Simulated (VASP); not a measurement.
# SiO2 (P1) in VASP: a series of runs

SiO2 is run at these levels: PBE; tasks: single point.

Everything below comes from runs of VASP 6.6.1. Logs are shortened: lines on timing, memory, paths and dates and some standing lists are left out, and cuts for length are marked.

## 1. The cell of the first run

The typed cell holds 18 atoms: a = 5.101 Å, b = 7.214 Å, c = 8.835 Å, α = 114.09°, β = 106.78°, γ = 90.00°.

## 2. Single point, PBE

INCAR reads:

```
SYSTEM = SiO2
PREC = Accurate
ENCUT = 520
EDIFF = 1E-6
ISMEAR = -1
SIGMA = 0.1034
LREAL = Auto
LASPH = .TRUE.
NELM = 120
ALGO = Normal
ISIF = 2
LWAVE = .FALSE.
LCHARG = .FALSE.
GGA = PE
NBANDS = 63
GGA_COMPAT = .FALSE.
ISYM = -1
```

KPOINTS reads:

```
explicit points
4
Reciprocal
  0.25000000   0.25000000   0.25000000 2
  0.25000000   0.25000000   0.75000000 2
  0.25000000   0.75000000   0.25000000 2
  0.25000000   0.75000000   0.75000000 2
```

POSCAR reads:

```
SiO2
1.0
    0.0000000000      3.6068474776     -3.6068474776
    7.2136949552      0.0000000000      0.0000000000
   -3.6068474776     -7.2136949552     -3.6068474776
Si O
6 12
Direct
    0.0256422450      0.5099044742      0.0167313239
    0.2922296197      0.8520789098      0.6795101120
    0.6509962919      0.1775217381      0.3394736468
    0.7869422492      0.5978752027      0.6847872966
    0.1482620682      0.9468213413      0.3488371330
    0.5439263361      0.2784537854      0.0319394339
    0.9138959587      0.6080335659      0.8842743383
    0.2373699855      0.9897830046      0.5578504994
    0.4930967216      0.2339500553      0.1804529682
    0.0323914445      0.7191824761      0.1954085956
    0.3869296781      0.0335048360      0.8764470043
    0.6877134900      0.3690961913      0.5313885173
    0.8841783173      0.3351923919      0.0626066580
    0.0176787810      0.6896389942      0.6338275593
    0.4675889431      0.0110955621      0.3620086538
    0.3224830938      0.4327737291     -0.0249088252
    0.4998790988      0.7066815779      0.6820267141
    0.9329877927      0.0890101865      0.3012141046
```

Potentials or basis: VASP PAW PBE potentials, release 64 (Si, O).

The run is started by

```console
> cat potpaw_PBE.64/Si/POTCAR potpaw_PBE.64/O/POTCAR > POTCAR
> mpirun -np 1 vasp_std > vasp.out
```

OUTCAR:

```text
SYSTEM = SiO2
   PREC = Accurate
   ENCUT = 520
   EDIFF = 1E-6
   ISMEAR = -1
   LREAL = Auto
   LASPH = .TRUE.
   NELM = 120
   ISIF = 2
   GGA = PE
   ISYM = -1

 ion  position               nearest neighbor table
   1  0.026  0.510  0.017-   7 1.58  10 1.67  13 1.69  16 1.70   6 3.04   6 3.13
   2  0.292  0.852  0.680-  17 1.49  11 1.62  14 1.67   8 1.71   4 3.12
   3  0.651  0.178  0.339-   9 1.61  15 1.63  18 1.64  12 1.65   6 2.99   5 3.03   5 3.10
   4  0.787  0.598  0.685-  14 1.60  12 1.61  17 1.66   7 1.66   2 3.12
   5  0.148  0.947  0.349-  18 1.59  10 1.61  15 1.65   8 1.66   3 3.03   3 3.10
   6  0.544  0.278  0.032-   9 1.56  13 1.70  16 1.70  11 1.74   3 2.99   1 3.04   1 3.13
   7  0.914  0.608  0.884-   1 1.58   4 1.66
   8  0.237  0.990  0.558-   5 1.66   2 1.71
   9  0.493  0.234  0.180-   6 1.56   3 1.61
  10  0.032  0.719  0.195-   5 1.61   1 1.67
  11  0.387  0.034  0.876-   2 1.62   6 1.74
  12  0.688  0.369  0.531-   4 1.61   3 1.65
  13  0.884  0.335  0.063-   1 1.69   6 1.70
  14  0.018  0.690  0.634-   4 1.60   2 1.67
  15  0.468  0.011  0.362-   3 1.63   5 1.65
  16  0.322  0.433  0.975-   1 1.70   6 1.70
  17  0.500  0.707  0.682-   2 1.49   4 1.66
  18  0.933  0.089  0.301-   5 1.59   3 1.64

IMPORTANT INFORMATION: All symmetrisations will be switched off!
NOSYMM: (Re-)initialisation of all symmetry stuff for point group C_1.

----------------------------------------------------------------------------------------

                                     Primitive cell

  volume of cell :     281.5364

  direct lattice vectors                    reciprocal lattice vectors
     0.000000000  3.606847478 -3.606847478     0.000000000  0.092416809 -0.184833617
     7.213694955  0.000000000  0.000000000     0.138625213 -0.046208404 -0.046208404
    -3.606847478 -7.213694955 -3.606847478     0.000000000 -0.092416809 -0.092416809

  length of vectors
     5.100852620  7.213694955  8.834935900     0.206650267  0.153255939  0.130697104

  position of ions in fractional coordinates (direct lattice)
     0.025642245  0.509904474  0.016731324
     0.292229620  0.852078910  0.679510112
     0.650996292  0.177521738  0.339473647
     0.786942249  0.597875203  0.684787297
     0.148262068  0.946821341  0.348837133
     0.543926336  0.278453785  0.031939434
[... 10 lines left out ...]
     0.499879099  0.706681578  0.682026714
     0.932987793  0.089010186  0.301214105

  ion indices of the primitive-cell ions
   primitive index   ion index
                 1           1
                 2           2
                 3           3
                 4           4
                 5           5
                 6           6
[... 10 lines left out ...]
                17          17
                18          18

----------------------------------------------------------------------------------------

 KPOINTS: explicit points

Read explicit list of k-points.

 Found      4 k-points:

 Following reciprocal coordinates:
            Coordinates               Weight
  0.250000  0.250000  0.250000      0.250000
  0.250000  0.250000  0.750000      0.250000
  0.250000  0.750000  0.250000      0.250000
  0.250000  0.750000  0.750000      0.250000
   k-points           NKPTS =      4   k-points in BZ     NKDIM =      4   number of bands    NBANDS=     63
   number of dos      NEDOS =    301   number of ions     NIONS =     18
   total plane-waves  NPLWV = 151200
   dimension x,y,z NGX =    40 NGY =   54 NGZ =   70
   dimension x,y,z NGXF=    80 NGYF=  108 NGZF=  140
   ions per type =               6  12
   NGX,Y,Z   is equivalent  to a cutoff of  13.04, 12.44, 13.17 a.u.
   NGXF,Y,Z  is equivalent  to a cutoff of  26.07, 24.89, 26.34 a.u.
 SYSTEM =  SiO2
   PREC   = accura    normal or accurate (medium, high low for compatibility)
   ISTART =      0    job   : 0-new  1-cont  2-samecut
   ICHARG =      2    charge: 1-file 2-atom 10-const
   ISPIN  =      1    spin polarized calculation?
   LNONCOLLINEAR =      F non collinear calculations
   LSORBIT =      F    spin-orbit coupling
   LASPH  =      T    aspherical Exc in radial PAW
   ENCUT  =  520.0 eV  38.22 Ry    6.18 a.u.   9.48 13.41 16.43*2*pi/ulx,y,z
   NELM   =    120;   NELMIN=  2; NELMDL= -5     # of ELM steps
   EDIFF  = 0.1E-05   stopping-criterion for ELM
   LREAL  =      T    real-space projection
   EDIFFG = 0.1E-04   stopping-criterion for IOM
   NSW    =      0    number of steps for IOM
   IBRION =     -1    ionic relax: 0-MD 1-quasi-New 2-CG
   NFREE  =      0    steps in history (QN), initial steepest desc. (CG)
   ISIF   =      2    stress and relaxation
   ISYM   =     -1    0-nonsym 1-usesym 2-fastsym
   POTIM  = 0.5000    time-step for ionic-motion
   TEBEG  =    0.0;   TEEND  =   0.0 temperature during run
   PSTRESS=    0.0 pullay stress
   NELECT =      96.0000    total number of electrons
   NUPDOWN=      -1.0000    fix difference up-down
   EMIN   =  10.00;   EMAX   =-10.00  energy-range for DOS
   EFERMI =   0.00;   METHOD = LEGACY
   ISMEAR =    -1;   SIGMA  =   0.10  broadening in eV -4-tet -1-fermi 0-gaus
   EFERMI_NEDOS =   21; number of points for ismear=-14 and -15
   IALGO  =     38    algorithm
   IMIX   =      4    mixing-type and parameters
     AMIX     =   0.40;   BMIX     =  1.00
     AMIX_MAG =   1.60;   BMIX_MAG =  1.00
  volume/ion in A,a.u.               =      15.64       105.55
  Fermi-wavevector in a.u.,A,eV,Ry     =   1.143722  2.161321 17.797773  1.308099
  Thomas-Fermi vector in A             =   2.280416
   LORBIT       =      0    0 simple, 1 ext, 2 COOP (PROOUT), +10 PAW based schemes
   GGA     = PE    functional components
   LHFCALC =     F    Hartree Fock is set to
   AEXX    =    0.0000 exact exchange contribution
   IVDW    =     0    specifies the selected vdW correction
   LEPSILON=     F    determine dielectric tensor
   LRPA    =     F    only Hartree local field effects (RPA)
 non-spin polarized calculation
  energy-cutoff  :      520.00
  volume of cell :      281.54
 maximum number of plane-waves:      7587
 NGX is ok and might be reduce to    40
   NGX = 19   NGY = 27   NGZ = 33

 number of electron      95.9999999 magnetization

 Free energy of the ion-electron system (eV)
  ---------------------------------------------------
  ext. energy  EPLUGINS =         0.00000000
  ---------------------------------------------------
  free energy    TOTEN  =      -139.27046298 eV

  energy without entropy =     -139.27046298  energy(sigma->0) =     -139.27046298

 E-fermi :   2.3853     XC(G=0):  -7.9996

 val. band max:       -0.1884921471   @ k =   0.2500   0.2500   0.7500
 cond. band min:       5.2446109125   @ k =   0.2500   0.2500   0.7500
 fundamental gap:      5.4331030596
 Fermi energy:         2.3852908355

 k-point     1 :       0.2500    0.2500    0.2500
  band No.  band energies     occupation
      1     -19.5250      2.00000
      2     -19.4082      2.00000
      3     -19.1314      2.00000
      4     -18.7156      2.00000
      5     -18.3820      2.00000
      6     -18.1183      2.00000
[... 52 lines left out ...]
     59       9.1568      0.00000
     60       9.2104      0.00000

 k-point     2 :       0.2500    0.2500    0.7500
  band No.  band energies     occupation
      1     -19.6351      2.00000
      2     -19.2581      2.00000
      3     -19.0561      2.00000
      4     -18.7826      2.00000
      5     -18.4737      2.00000
      6     -18.1779      2.00000
[... 52 lines left out ...]
     59       9.0266      0.00000
     60       9.1934      0.00000

 k-point     3 :       0.2500    0.7500    0.2500
  band No.  band energies     occupation
      1     -19.5784      2.00000
      2     -19.3353      2.00000
      3     -19.1397      2.00000
      4     -18.6873      2.00000
      5     -18.4130      2.00000
      6     -18.1378      2.00000
[... 52 lines left out ...]
     59       9.1278      0.00000
     60       9.2443      0.00000

 k-point     4 :       0.2500    0.7500    0.7500
  band No.  band energies     occupation
      1     -19.5782      2.00000
      2     -19.3440      2.00000
      3     -19.1180      2.00000
      4     -18.7198      2.00000
      5     -18.3892      2.00000
      6     -18.1414      2.00000
[... 52 lines left out ...]
     59       9.0439      0.00000
     60       9.3530      0.00000
 [bands above 60 left out]

------------------------ aborting loop because EDIFF is reached ----------------------------------------

  FORCE on cell =-STRESS in cart. coord.  units (eV):
  Direction    XX          YY          ZZ          XY          YZ          ZX
  --------------------------------------------------------------------------------------
  -------------------------------------------------------------------------------------
  Total        0.2456422      0.5914885     -3.0748387     -1.7847896      1.9565157      3.9512127
  in kB        1.3979092      3.3660637    -17.4983996    -10.1569435     11.1342079     22.4856997
  external PRESSURE =      -4.2448089 kB  Pullay stress =       0.0000000 kB

 VOLUME and BASIS-vectors are now :
 -----------------------------------------------------------------------------
  energy-cutoff  :      520.00
  volume of cell :      281.54
      direct lattice vectors                 reciprocal lattice vectors
     0.000000000  3.606847478 -3.606847478     0.000000000  0.092416809 -0.184833617
     7.213694955  0.000000000  0.000000000     0.138625213 -0.046208404 -0.046208404
    -3.606847478 -7.213694955 -3.606847478     0.000000000 -0.092416809 -0.092416809

 POSITION                                       TOTAL-FORCE (eV/Angst)
 -----------------------------------------------------------------------------------
      3.61795     -0.02821     -0.15284        -0.468351     -0.821393     -2.791541
      3.69575     -3.84775     -3.50492         4.560205     -3.334377      2.884834
      0.05616     -0.10081     -3.57247        -0.689417     -1.539912     -0.622345
      1.84297     -2.10147     -5.30830        -0.039046     -0.549736      0.348063
      5.57188     -1.98165     -1.79296        -1.038364      0.864368     -2.334077
      1.89348      1.73146     -2.07706        -0.428513      2.567770      3.318038
[... 10 lines left out ...]
      2.63782     -3.11695     -4.26295        -3.849819      4.834496     -3.881392
     -0.44434      1.19228     -4.45158         1.330492     -1.181711      0.595497
 -----------------------------------------------------------------------------------
    total drift:                               -0.012407     -0.007887     -0.011894

  FREE ENERGIE OF THE ION-ELECTRON SYSTEM (eV)
  ---------------------------------------------------
  free  energy   TOTEN  =      -139.2704629791 eV

  energy  without entropy=     -139.2704629790  energy(sigma->0) =     -139.27046298
```

Wall time 3 min (1 thread of Intel Xeon Platinum 8259CL at 2.50GHz (Skylake/Cascade Lake), shared host); peak memory 0.36 GiB.

Results:

- Free energy: -139.2705 eV
- Pressure: -0.4 GPa
- Largest force: 7.298 eV/Å
- Band gap on the k mesh: 5.43 eV

Forces in eV/Å, atoms in the order of the input:
```
Si  -0.468 -0.821 -2.792
Si   4.560 -3.334  2.885
Si  -0.689 -1.540 -0.622
Si  -0.039 -0.550  0.348
Si  -1.038  0.864 -2.334
Si  -0.429  2.568  3.318
O    0.727  1.381  2.682
O   -2.434 -0.651  0.827
O   -0.232 -2.467 -1.663
O   -1.113  0.253 -0.629
O    1.884 -0.070 -1.188
O   -0.281  0.751 -0.009
O    0.920  0.019  2.422
O    1.629 -0.388 -0.015
O    0.327  1.358  1.063
O   -0.804 -1.025 -1.008
O   -3.850  4.834 -3.881
O    1.330 -1.182  0.595
```

Stress tensor (GPa, compression positive):
```
 0.14 -1.02  2.25
-1.02  0.34  1.11
 2.25  1.11 -1.75
```

Levels at points of the mesh, in eV from the valence-band top:
```tsv
k point	band 46	band 47	band 48	band 49	band 50	band 51
(0.25, 0.25, 0.25)	-0.29	-0.10	-0.06	5.75	6.55	7.23
```

Caveat: the atoms stand as in a frame of molecular dynamics; a shifted mesh leaves out Γ, where band edges can lie; forces of over 1 eV/Å act on the atoms, so gaps and moduli don't describe the material at rest. A k mesh can miss the band edges.

[end of part 1 of 2]
